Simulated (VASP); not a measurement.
Here is a VASP 6.6.1 calculation.

INCAR

```
  PREC = Accurate
  ENCUT = 520
  EDIFF = 1E-7
  ISMEAR = 0
  SIGMA = 0.1
  LREAL = F
  LASPH = T
  NELM = 100
  ALGO = Normal
  ISIF = 2
  LWAVE = F
  LCHARG = T
  GGA = PE
  LELF = T
  LVHAR = T
  NBANDS = 36
```

KPOINTS

```
regular mesh
0
Gamma
  4 4 4
```

POSCAR

```
Zn3BiO
1.0
    4.4250542005      0.0000000000      0.0000000000
    0.0000000000      4.4250542005      0.0000000000
    0.0000000000      0.0000000000      4.4250542005
Zn Bi O
3 1 1
Direct
    0.0000000000      0.5000000000      0.5000000000
    0.5000000000      0.0000000000      0.5000000000
    0.5000000000      0.5000000000      0.0000000000
    0.0000000000      0.0000000000      0.0000000000
    0.5000000000      0.5000000000      0.5000000000
```

Potentials or basis: VASP PAW PBE potentials, release 64 (Zn, Bi_d, O).

Run with:

```sh
$ cat potpaw_PBE.64/Zn/POTCAR potpaw_PBE.64/Bi_d/POTCAR potpaw_PBE.64/O/POTCAR > POTCAR
$ mpirun -np 1 vasp_std > vasp.out
```

**Question.** Predict the band gap on the k mesh.

**Answer.** Zero (an odd number of electrons rules out a gap without spin polarisation).

**Question.** What does it give for the pressure?

**Answer.** 0.6 GPa.

Caveat: spin-orbit coupling is left out, which moves the levels of the heavy elements.

Time and hardware: the PBE single point behind this (5 atoms in its input) took 24 s (wall time) on one MPI rank of Intel Xeon 8481C. The host was shared, so the time is rough.
